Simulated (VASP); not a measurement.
# NaAl3 (I4/mmm) in VASP: single point with revPBE

Aim: the single point of NaAl3 with revPBE.

All numbers are computed with VASP 6.6.1; they aren't measurements. Logs are shortened: lines on timing, memory, paths and dates and some standing lists are left out, and cuts for length are marked.

### Step 1. The cell of the first run

Symmetry: I4/mmm, No. 139, tetragonal system. Conventional cell: a = 4.375 Å, b = 4.375 Å, c = 7.960 Å, α = 90.00°, β = 90.00°, γ = 90.00°. Na (site symmetry 4/mmm) has 14 Al at 2.96 to 3.98 Å within 4.0 Å. Al (site symmetry -4m2) has 4 Na at 2.96 Å and 10 Al at 2.96 to 3.98 Å within 4.0 Å. Al (site symmetry 4/mmm) has 8 Al at 2.96 Å and 6 Na at 3.09 to 3.98 Å within 4.0 Å.

### Step 2. Single point, revPBE

The input, INCAR:

```
ALGO = Normal
EDIFF = 1E-6
ENCUT = 500
GGA = RE
GGA_COMPAT = F
ISIF = 2
ISMEAR = 0
LASPH = T
LCHARG = F
LREAL = F
LWAVE = F
NBANDS = 16
NELM = 120
PREC = Accurate
SIGMA = 0.1
```

The input, KPOINTS:

```
k-points
0
Gamma
  6 6 6
```

The input, POSCAR:

```
NaAl3
1.0
   -2.1877210000      2.1877210000      3.9802060000
    2.1877210000     -2.1877210000      3.9802060000
    2.1877210000      2.1877210000     -3.9802060000
Na Al
1 3
Direct
    0.1570000000      0.2970000000      0.9380000000
    0.9070000000      0.5470000000      1.4380000000
    0.4070000000      1.0470000000      1.4380000000
    0.6570000000      0.7970000000      0.9380000000
```

Potentials or basis: VASP PAW PBE potentials, release 64 (Na_pv, Al).

Started as:

```console
$ cat potpaw_PBE.64/Na_pv/POTCAR potpaw_PBE.64/Al/POTCAR > POTCAR
$ mpirun -np 1 vasp_std > vasp.out
```

OUTCAR:

```text
EDIFF = 1E-6
   ENCUT = 500
   GGA = RE
   ISIF = 2
   ISMEAR = 0
   LASPH = T
   LREAL = F
   NELM = 120
   PREC = Accurate

 ion  position               nearest neighbor table
   1  0.157  0.297  0.938-   2 2.96   3 2.96   2 2.96   3 2.96   2 2.96   3 2.96   2 2.96   3 2.96

   2  0.907  0.547  0.438-   4 2.96   1 2.96   1 2.96   4 2.96   1 2.96   4 2.96   4 2.96   1 2.96
                             3 3.09   3 3.09   3 3.09   3 3.09
   3  0.407  0.047  0.438-   1 2.96   4 2.96   1 2.96   4 2.96   1 2.96   4 2.96   1 2.96   4 2.96
                             2 3.09   2 3.09   2 3.09   2 3.09
   4  0.657  0.797  0.938-   3 2.96   2 2.96   2 2.96   3 2.96   2 2.96   3 2.96   3 2.96   2 2.96

  LATTYP: Found a body centered tetragonal cell.
 ALAT       =     4.3754420000
 C/A-ratio  =     1.8193389376

  Lattice vectors:

 A1 = (  -2.1877210000,   2.1877210000,   3.9802060000)
 A2 = (   2.1877210000,  -2.1877210000,   3.9802060000)
 A3 = (   2.1877210000,   2.1877210000,  -3.9802060000)

Analysis of symmetry for initial positions (statically):
=====================================================================
 Subroutine PRICEL returns:
 Original cell was already a primitive cell.

 Routine SETGRP: Setting up the symmetry group for a
 body centered tetragonal supercell.

 Subroutine GETGRP returns: Found 16 space group operations
 (whereof  1 operations were pure point group operations)
 out of a pool of 16 trial point group operations.

The static configuration has the point symmetry C_1 .
 The point group associated with its full space group is D_4h.

Analysis of symmetry for dynamics (positions and initial velocities):
=====================================================================
 Subroutine PRICEL returns:
 Original cell was already a primitive cell.

 Routine SETGRP: Setting up the symmetry group for a
 body centered tetragonal supercell.

 Subroutine GETGRP returns: Found 16 space group operations
 (whereof  1 operations were pure point group operations)
 out of a pool of 16 trial point group operations.

The dynamic configuration has the point symmetry C_1 .
 The point group associated with its full space group is D_4h.

 Subroutine INISYM returns: Found 16 space group operations
 (whereof  1 operations are pure point group operations),
 and found     1 'primitive' translations

[... 100 lines left out ...]
   EDIFFG = 0.1E-04   stopping-criterion for IOM
   NSW    =      0    number of steps for IOM
   IBRION =     -1    ionic relax: 0-MD 1-quasi-New 2-CG
   NFREE  =      0    steps in history (QN), initial steepest desc. (CG)
   ISIF   =      2    stress and relaxation
   ISYM   =      2    0-nonsym 1-usesym 2-fastsym
   POTIM  = 0.5000    time-step for ionic-motion
   TEBEG  =    0.0;   TEEND  =   0.0 temperature during run
   PSTRESS=    0.0 pullay stress
   NELECT =      16.0000    total number of electrons
   NUPDOWN=      -1.0000    fix difference up-down
   EMIN   =  10.00;   EMAX   =-10.00  energy-range for DOS
   EFERMI =   0.00;   METHOD = LEGACY
   ISMEAR =     0;   SIGMA  =   0.10  broadening in eV -4-tet -1-fermi 0-gaus
   EFERMI_NEDOS =   21; number of points for ismear=-14 and -15
   IALGO  =     38    algorithm
   IMIX   =      4    mixing-type and parameters
     AMIX     =   0.40;   BMIX     =  1.00
     AMIX_MAG =   1.60;   BMIX_MAG =  1.00
  volume/ion in A,a.u.               =      19.05       128.55
  Fermi-wavevector in a.u.,A,eV,Ry     =   0.973042  1.838783 12.882148  0.946811
  Thomas-Fermi vector in A             =   2.103390
   LORBIT       =      0    0 simple, 1 ext, 2 COOP (PROOUT), +10 PAW based schemes
   GGA     = RE    functional components
   LHFCALC =     F    Hartree Fock is set to
   AEXX    =    0.0000 exact exchange contribution
   IVDW    =     0    specifies the selected vdW correction
   LEPSILON=     F    determine dielectric tensor
   LRPA    =     F    only Hartree local field effects (RPA)
 non-spin polarized calculation
 Gauss-broadening in eV      SIGMA  =   0.10
  energy-cutoff  :      500.00
  volume of cell :       76.20
 maximum number of plane-waves:      1952
 NGX is ok and might be reduce to    40

 number of electron      15.9999997 magnetization

 Free energy of the ion-electron system (eV)
  ---------------------------------------------------
  ext. energy  EPLUGINS =         0.00000000
  ---------------------------------------------------
  free energy    TOTEN  =       -11.03114910 eV

  energy without entropy =      -11.01885395  energy(sigma->0) =      -11.02500153

 E-fermi :   5.5210     XC(G=0):  -9.3484

 val. band max:        5.4807816318   @ k =   0.5000   0.1667   0.0000
 cond. band min:       5.5368785086   @ k =  -0.1667   0.1667   0.0000
 fundamental gap:      0.0560968768
 Fermi energy:         5.5209563329

 k-point     1 :       0.0000    0.0000    0.0000
  band No.  band energies     occupation
      1     -18.4254      2.00000
      2     -18.4034      2.00000
      3     -18.4034      2.00000
      4      -3.6188      2.00000
      5       4.5205      2.00000
      6       5.0932      2.00000
[... 433 lines left out ...]
      3     -18.4036      2.00000
      4      -2.8443      2.00000
      5       1.4591      2.00000
      6       2.4877      2.00000
[... 8 lines left out ...]
     15      11.2742      0.00000
     16      12.9429      0.00000

 [... further k-points ...]

------------------------ aborting loop because EDIFF is reached ----------------------------------------

  FORCE on cell =-STRESS in cart. coord.  units (eV):
  Direction    XX          YY          ZZ          XY          YZ          ZX
  --------------------------------------------------------------------------------------
  -------------------------------------------------------------------------------------
  Total        0.2302908      0.2302908      0.8623504      0.0000000     -0.0000000     -0.0000000
  in kB        4.8421449      4.8421449     18.1319680      0.0000000     -0.0000000     -0.0000000
  external PRESSURE =       9.2720859 kB  Pullay stress =       0.0000000 kB

 VOLUME and BASIS-vectors are now :
 -----------------------------------------------------------------------------
  energy-cutoff  :      500.00
  volume of cell :       76.20
      direct lattice vectors                 reciprocal lattice vectors
    -2.187721000  2.187721000  3.980206000     0.000000000  0.228548339  0.125621639
     2.187721000 -2.187721000  3.980206000     0.228548339  0.000000000  0.125621639
     2.187721000  2.187721000 -3.980206000     0.228548339  0.228548339  0.000000000

 POSITION                                       TOTAL-FORCE (eV/Angst)
 -----------------------------------------------------------------------------------
      2.35836      1.74580     -1.92642         0.000000     -0.000000      0.000000
      0.17064      1.74580      4.04389        -0.000000      0.000000     -0.000000
      0.17064      1.74580      0.06368        -0.000000      0.000000     -0.000000
      2.35836      1.74580      2.05379        -0.000000      0.000000     -0.000000
 -----------------------------------------------------------------------------------
    total drift:                                0.000011     -0.000007     -0.000004

  FREE ENERGIE OF THE ION-ELECTRON SYSTEM (eV)
  ---------------------------------------------------
  free  energy   TOTEN  =       -11.0311490996 eV

  energy  without entropy=      -11.0188539543  energy(sigma->0) =      -11.02500153
```

stdout:

```text
POSCAR found type information on POSCAR NaAl
 POSCAR found :  2 types and       4 ions
 scaLAPACK will be used
 -----------------------------------------------------------------------------
|                                                                             |
|                                                                             |
|     You enforced a specific xc type in the INCAR file but a different       |
|     I HOPE YOU KNOW WHAT YOU ARE DOING!                                     |
|                                                                             |
 -----------------------------------------------------------------------------

 LDA part: xc-table for (Slater+PW92), standard interpolation
 POSCAR, INCAR and KPOINTS ok, starting setup
 FFT: planning ... GRIDC
 FFT: planning ... GRID_SOFT
 FFT: planning ... GRID
 WAVECAR not read
 entering main loop
```

Run time: 50 s. Hardware: 1 thread of Intel Xeon (Emerald Rapids), shared host; peak memory 0.23 GiB.

Results:

* Free energy: -11.0311 eV
* Pressure: 0.9 GPa
* Band gap on the k mesh: zero (bands 8 and 9 overlap by 2.11 eV)

Stress tensor (GPa, compression positive):
```
0.48 0.00 0.00
0.00 0.48 0.00
0.00 0.00 1.81
```

Levels at points of the mesh, in eV from the Fermi level:
| k point | band 6 | band 7 | band 8 | band 9 | band 10 | band 11 |
| --- | --- | --- | --- | --- | --- | --- |
| (0.00, 0.00, 0.00) | -0.43 | -0.43 | 0.16 | 0.26 | 0.63 | 0.82 |
| (0.50, 0.00, 0.00) | -2.08 | -2.04 | -0.25 | 0.91 | 1.19 | 2.40 |
| (0.50, 0.50, 0.00) | -3.86 | -3.29 | -2.68 | -0.98 | 2.40 | 3.84 |
| (0.50, 0.50, 0.50) | -1.91 | -1.91 | -1.82 | 0.56 | 5.53 | 5.95 |

Caveat: the PAW data sets were made with another functional, which shifts forces and pressure a little.

The gap in the log of VASP goes by the Fermi energy; the results here count the filled bands.